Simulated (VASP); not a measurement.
Write the native input for VASP 6.6.1 that does the following.

| Property | Result |
| --- | --- |
| Task | single point |
| Functional | PBE |
| Potentials or basis | VASP PAW PBE potentials, release 64 (Al) |
| Cutoff | 400 eV |
| k mesh | 15 × 15 × 1 |
| Occupations | methfessel-paxton, width 0.1 eV |
| Spin | no spin polarisation |
| Dipole correction | yes |
| Further INCAR settings | ALGO = Normal; EDIFF = 1e-06; NBANDS = 18; NELMDL = -8 |

The structure of Al lies in POSCAR:

```
Al
1.0
    1.4602435473      2.5292160153      0.0000000000
   -2.9204870946      0.0000000000      0.0000000000
    0.0000000000      0.0000000000     34.6881145231
Al
6
Direct
    0.0000000000      0.0000000000      0.4943115806
    0.6666666667      0.3333333333      0.5595817771
    0.3333333333      0.6666666667      0.6258532355
    0.0000000000      0.0000000000      0.6909512876
    0.6666666667      0.3333333333      0.7563191493
    0.3333333333      0.6666666667      0.8222971877
```

These files were run (other wordings do the same):

INCAR

```
SYSTEM = Al
ALGO = Normal ; DIPOL = 0.5 0.5 0.658
EDIFF = 1E-6 ; ENCUT = 400
GGA = PE ; GGA_COMPAT = .False.
IDIPOL = 3 ; ISIF = 2
ISMEAR = 1 ; LASPH = .True.
LCHARG = .False. ; LDIPOL = .True.
LREAL = .False. ; LWAVE = .False.
NBANDS = 18 ; NELM = 120
NELMDL = -8 ; PREC = Accurate
SIGMA = 0.1
```

KPOINTS

```
k-points
0
Gamma
  15 15 1
  0 0 0
```

Potentials or basis: VASP PAW PBE potentials, release 64 (Al).

Launch:

```bash
$ cat potpaw_PBE.64/Al/POTCAR > POTCAR
$ mpirun -np 1 vasp_std > vasp.out
```

Results of the run:

```json
{"Largest force": "0.179 eV/Å", "Band gap on the k mesh": "zero (bands 9 and 10 overlap by 3.34 eV)"}
```

Wall time 5.2 min on 1 thread of Intel(R) Xeon(R) Processor (Emerald Rapids) (shared host), peak memory 0.31 GiB.
